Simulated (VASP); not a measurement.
# Mg (P6/mmm) in VASP: further runs

Mg is run at these levels: PBE; tasks: single point.

All numbers are computed with VASP 6.6.1; they aren't measurements. Logs are shortened: lines on timing, memory, paths and dates and some standing lists are left out, and cuts for length are marked.

### 1 The cell of the first run

Symmetry: P6/mmm, No. 191, hexagonal system. The conventional cell has a = 2.878 Å, b = 2.878 Å, c = 3.056 Å, α = 90.00°, β = 90.00°, γ = 120.00°. Mg (site symmetry 6/mmm) has 8 Mg at 2.88 to 3.06 Å within 3.8 Å.

This isn't the form of Mg at room conditions, which is hcp.

### 2 Single point, PBE (strained)

The input, INCAR:

```
SYSTEM = Mg
ALGO = Normal
EDIFF = 1E-6
ENCUT = 520
GGA = PE
ISIF = 2
ISMEAR = 0
LASPH = .True.
LCHARG = .False.
LREAL = .False.
LWAVE = .False.
NBANDS = 7
NELM = 60
PREC = Accurate
SIGMA = 0.1
```

The input, KPOINTS:

```
k-points
0
Gamma
  15 15 12
  0 0 0
```

The input, POSCAR:

```
Mg
1.0
    2.8782628918      0.0000000000      0.0000000000
   -1.4391314459      2.4926487830      0.0000000000
    0.0000000000      0.0000000000      3.0557989853
Mg
1
Direct
    0.0000000000      0.0000000000      0.0000000000
```

Potentials or basis: VASP PAW PBE potentials, release 64 (Mg).

Run with:

```bash
$ cat potpaw_PBE.64/Mg/POTCAR > POTCAR
$ mpirun -np 1 vasp_std > vasp.out
```

OUTCAR:

```text
SYSTEM = Mg
   EDIFF = 1E-6
   ENCUT = 520
   GGA = PE
   ISIF = 2
   ISMEAR = 0
   LASPH = .True.
   LREAL = .False.
   NELM = 60
   PREC = Accurate

 ion  position               nearest neighbor table
   1  0.000  0.000  0.000-

  LATTYP: Found a hexagonal cell.
 ALAT       =     2.8782628918
 C/A-ratio  =     1.0616816810

  Lattice vectors:

 A1 = (   2.8782628918,   0.0000000000,   0.0000000000)
 A2 = (  -1.4391314459,   2.4926487830,   0.0000000000)
 A3 = (   0.0000000000,   0.0000000000,   3.0557989853)

Analysis of symmetry for initial positions (statically):
=====================================================================
 Subroutine PRICEL returns:
 Original cell was already a primitive cell.

 Routine SETGRP: Setting up the symmetry group for a
 hexagonal supercell.

 Subroutine GETGRP returns: Found 24 space group operations
 (whereof 24 operations were pure point group operations)
 out of a pool of 24 trial point group operations.

The static configuration has the point symmetry D_6h.

Analysis of symmetry for dynamics (positions and initial velocities):
=====================================================================
 Subroutine PRICEL returns:
 Original cell was already a primitive cell.

 Routine SETGRP: Setting up the symmetry group for a
 hexagonal supercell.

 Subroutine GETGRP returns: Found 24 space group operations
 (whereof 24 operations were pure point group operations)
 out of a pool of 24 trial point group operations.

The dynamic configuration has the point symmetry D_6h.

 Subroutine INISYM returns: Found 24 space group operations
 (whereof 24 operations are pure point group operations),
 and found     1 'primitive' translations

----------------------------------------------------------------------------------------

                                     Primitive cell

  volume of cell :      21.9238

  direct lattice vectors                    reciprocal lattice vectors
     2.878262892  0.000000000  0.000000000     0.347431780  0.200589832  0.000000000
    -1.439131446  2.492648783  0.000000000     0.000000000  0.401179664  0.000000000
     0.000000000  0.000000000  3.055798985     0.000000000  0.000000000  0.327246656

  length of vectors
     2.878262892  2.878262892  3.055798985     0.401179663  0.401179664  0.327246656

  position of ions in fractional coordinates (direct lattice)
[... 76 lines left out ...]
   NELM   =     60;   NELMIN=  2; NELMDL= -5     # of ELM steps
   EDIFF  = 0.1E-05   stopping-criterion for ELM
   LREAL  =      F    real-space projection
   EDIFFG = 0.1E-04   stopping-criterion for IOM
   NSW    =      0    number of steps for IOM
   IBRION =     -1    ionic relax: 0-MD 1-quasi-New 2-CG
   NFREE  =      0    steps in history (QN), initial steepest desc. (CG)
   ISIF   =      2    stress and relaxation
   ISYM   =      2    0-nonsym 1-usesym 2-fastsym
   POTIM  = 0.5000    time-step for ionic-motion
   TEBEG  =    0.0;   TEEND  =   0.0 temperature during run
   PSTRESS=    0.0 pullay stress
   NELECT =       2.0000    total number of electrons
   NUPDOWN=      -1.0000    fix difference up-down
   EMIN   =  10.00;   EMAX   =-10.00  energy-range for DOS
   EFERMI =   0.00;   METHOD = LEGACY
   ISMEAR =     0;   SIGMA  =   0.10  broadening in eV -4-tet -1-fermi 0-gaus
   EFERMI_NEDOS =   21; number of points for ismear=-14 and -15
   IALGO  =     38    algorithm
   IMIX   =      4    mixing-type and parameters
     AMIX     =   0.40;   BMIX     =  1.00
     AMIX_MAG =   1.60;   BMIX_MAG =  1.00
  volume/ion in A,a.u.               =      21.92       147.95
  Fermi-wavevector in a.u.,A,eV,Ry     =   0.736964  1.392659  7.389533  0.543115
  Thomas-Fermi vector in A             =   1.830530
   LORBIT       =      0    0 simple, 1 ext, 2 COOP (PROOUT), +10 PAW based schemes
   GGA     = PE    functional components
   LHFCALC =     F    Hartree Fock is set to
   AEXX    =    0.0000 exact exchange contribution
   IVDW    =     0    specifies the selected vdW correction
   LEPSILON=     F    determine dielectric tensor
   LRPA    =     F    only Hartree local field effects (RPA)
 non-spin polarized calculation
 Gauss-broadening in eV      SIGMA  =   0.10
  energy-cutoff  :      520.00
  volume of cell :       21.92
 maximum number of plane-waves:       624
 NGX is ok and might be reduce to    24

 number of electron       2.0000000 magnetization

 Free energy of the ion-electron system (eV)
  ---------------------------------------------------
  ext. energy  EPLUGINS =         0.00000000
  ---------------------------------------------------
  free energy    TOTEN  =        -1.18906729 eV

  energy without entropy =       -1.18627652  energy(sigma->0) =       -1.18767190

 E-fermi :   2.8450     XC(G=0):  -8.6005

 val. band max:        2.7970550800   @ k =   0.4000   0.1333   0.0000
 cond. band min:       2.8712614982   @ k =   0.2667   0.1333   0.5000
 fundamental gap:      0.0742064182
 Fermi energy:         2.8450307139

 k-point     1 :       0.0000    0.0000    0.0000
  band No.  band energies     occupation
      1      -4.2780      2.00000
      2      10.4465      0.00000
      3      10.9520      0.00000
      4      16.8011      0.00000
      5      16.8011      0.00000
      6      18.9004      0.00000
      7      18.9004      0.00000
[... 221 lines left out ...]
 k-point    24 :       0.4000    0.2000    0.0000
  band No.  band energies     occupation
      1       1.8896      2.00000
      2       2.6774      1.98226
      3       6.9412      0.00000
      4      16.0638      0.00000
      5      17.2234      0.00000
      6      17.3582      0.00000
      7      18.1671      0.00000

 [... further k-points ...]

------------------------ aborting loop because EDIFF is reached ----------------------------------------

  FORCE on cell =-STRESS in cart. coord.  units (eV):
  Direction    XX          YY          ZZ          XY          YZ          ZX
  --------------------------------------------------------------------------------------
  -------------------------------------------------------------------------------------
  Total        1.3417495      1.3417495      0.0906403      0.0000000      0.0000000      0.0000000
  in kB       98.0540854     98.0540854      6.6239293      0.0000000      0.0000000      0.0000000
  external PRESSURE =      67.5773667 kB  Pullay stress =       0.0000000 kB

 VOLUME and BASIS-vectors are now :
 -----------------------------------------------------------------------------
  energy-cutoff  :      520.00
  volume of cell :       21.92
      direct lattice vectors                 reciprocal lattice vectors
     2.878262892  0.000000000  0.000000000     0.347431780  0.200589832  0.000000000
    -1.439131446  2.492648783  0.000000000     0.000000000  0.401179664  0.000000000
     0.000000000  0.000000000  3.055798985     0.000000000  0.000000000  0.327246656

 POSITION                                       TOTAL-FORCE (eV/Angst)
 -----------------------------------------------------------------------------------
      0.00000      0.00000      0.00000         0.000000      0.000000      0.000000
 -----------------------------------------------------------------------------------
    total drift:                                0.000000      0.000000      0.000000

  FREE ENERGIE OF THE ION-ELECTRON SYSTEM (eV)
  ---------------------------------------------------
  free  energy   TOTEN  =        -1.1890672885 eV

  energy  without entropy=       -1.1862765154  energy(sigma->0) =       -1.18767190
```

OSZICAR:

```text
N       E                     dE             d eps       ncg     rms          rms(c)
DAV:   1    -0.575667252842E+00   -0.57567E+00   -0.83634E+02  2912   0.197E+02
DAV:   2    -0.119645465285E+01   -0.62079E+00   -0.61225E+00  3535   0.110E+01
DAV:   3    -0.119865166025E+01   -0.21970E-02   -0.21956E-02  3437   0.726E-01
DAV:   4    -0.119865559361E+01   -0.39334E-05   -0.39335E-05  3934   0.217E-02
DAV:   5    -0.119865559955E+01   -0.59425E-08   -0.61106E-08  3500   0.612E-04    0.659E-01
DAV:   6    -0.119355576873E+01    0.50998E-02   -0.28952E-04  3255   0.980E-02    0.420E-01
DAV:   7    -0.118907391918E+01    0.44818E-02   -0.11023E-03  2954   0.173E-01    0.203E-02
DAV:   8    -0.118906765133E+01    0.62678E-05   -0.23045E-05  3913   0.217E-02    0.437E-03
DAV:   9    -0.118906728855E+01    0.36278E-06   -0.70426E-07  3486   0.379E-03
   1 F= -.11890673E+01 E0= -.11876719E+01  d E =-.279077E-02
```

It took 11 s on 1 thread of Intel Xeon Platinum 8259CL at 2.50GHz (Skylake/Cascade Lake), shared host; peak memory 0.15 GiB.

What came out:

- Free energy: -1.1891 eV
- Pressure: 6.8 GPa
- Band gap on the k mesh: zero (bands 1 and 2 overlap by 5.83 eV)

Caveat: the cell differs from its parent crystal (strained); the stress differs along the axes, from 1 to 10 GPa.

### 3 Single point, PBE (strained)

The input, INCAR:

```
PREC = Accurate ; ENCUT = 520
EDIFF = 1E-7 ; ISMEAR = 0
SIGMA = 0.1 ; LREAL = False
LASPH = True ; NELM = 100
ALGO = Normal ; ISIF = 2
LWAVE = False ; LCHARG = False
GGA = PE ; NBANDS = 7
```

The input, KPOINTS:

```
Automatic mesh
0
Gamma
  15 15 14
```

The input, POSCAR:

```
Mg
1.0
    2.9604379684      0.0000000000      0.0000000000
   -1.4802189842      2.5638144870      0.0000000000
    0.0000000000      0.0000000000      2.9094640916
Mg
1
Direct
    0.0000000000      0.0000000000      0.0000000000
```

Potentials or basis: VASP PAW PBE potentials, release 64 (Mg).

Run with:

```bash
$ cat potpaw_PBE.64/Mg/POTCAR > POTCAR
$ mpirun -np 1 vasp_std > vasp.out
```

Run time: 13 s. Hardware: 1 thread of Intel Xeon Platinum 8259CL at 2.50GHz (Skylake/Cascade Lake), shared host; peak memory 0.16 GiB.

The run converged. Its results:

```yaml
Free_energy: -1.2293 eV
Pressure: 5.2 GPa
Band_gap_on_the_k_mesh: zero (bands 1 and 2 overlap by 5.92 eV)
```

Stress tensor (GPa, compression positive):
```
5.46 0.00 0.00
0.00 5.46 0.00
0.00 0.00 4.83
```

Levels at points of the mesh, in eV from the Fermi level:
```tsv
k point	band 1	band 2	band 3	band 4	band 5	band 6
(0.00, 0.00, 0.00)	-7.12	8.54	9.77	13.04	13.04	14.58
(0.00, 0.00, 0.50)	-2.94	-2.60	15.51	15.51	16.88	16.88
```

Caveat: the cell differs from its parent crystal (strained); the cell stands under pressure.

### 4 Single point, PBE (strained)

The input, INCAR:

```
PREC = Accurate ; ENCUT = 520
EDIFF = 1E-6 ; ISMEAR = 0
SIGMA = 0.1 ; LREAL = F
LASPH = T ; NELM = 100
ALGO = Normal ; ISIF = 2
LWAVE = F ; LCHARG = F
GGA = PE ; NBANDS = 7
```

KPOINTS is that of step 3.

The input, POSCAR:

```
Mg
1.0
    3.1095366226      0.0000000000      0.0000000000
   -1.5547683114      2.6929377092      0.0000000000
    0.0000000000      0.0000000000      3.0582957521
Mg
1
Direct
    0.0000000000      0.0000000000      0.0000000000
```

Run with:

```bash
$ cat potpaw_PBE.64/Mg/POTCAR > POTCAR
$ mpirun -np 1 vasp_std > vasp.out
```

It took 13 s on 1 thread of Intel Xeon Platinum 8259CL at 2.50GHz (Skylake/Cascade Lake), shared host; peak memory 0.16 GiB.

Results (log left out):

- Free energy: -1.2788 eV
- Pressure: -0.1 GPa
- Band gap on the k mesh: zero (bands 1 and 2 overlap by 5.24 eV)

Stress tensor (GPa, compression positive):
```
-0.50  0.00  0.00
 0.00 -0.50  0.00
 0.00  0.00  0.58
```

Levels at points of the mesh, in eV from the Fermi level:
| k point | band 1 | band 2 | band 3 | band 4 | band 5 |
| --- | --- | --- | --- | --- | --- |
| (0.00, 0.00, 0.00) | -6.49 | 8.00 | 8.76 | 12.13 | 12.13 |
| (0.00, 0.00, 0.50) | -2.85 | -2.23 | 14.34 | 14.34 | 15.59 |

Caveat: the cell differs from its parent crystal (strained).

### 5 The runs side by side

```tsv
cell	k mesh	gap on the mesh (eV)	pressure (GPa)
a = 2.878, b = 2.878, c = 3.056 Å, angles 90.0, 90.0, 120.0°, 1 atom	15 × 15 × 12	none	6.8
a = 2.960, b = 2.960, c = 2.909 Å, angles 90.0, 90.0, 120.0°, 1 atom	15 × 15 × 14	none	5.2
a = 3.110, b = 3.110, c = 3.058 Å, angles 90.0, 90.0, 120.0°, 1 atom	15 × 15 × 14	none	-0.1
```

Alike in all rows: task single point; level PBE; potentials or basis VASP PAW PBE potentials, release 64 (Mg); no spin polarisation; cutoff (eV) 520; smearing gaussian 0.1 eV.

Caveats: the stress differs along the axes, from 1 to 10 GPa (at least some runs); the cell stands under pressure (at least some runs).

Absolute energies hang on the potentials; compare differences alone.

The gap in the log of VASP goes by the Fermi energy; the results here count the filled bands.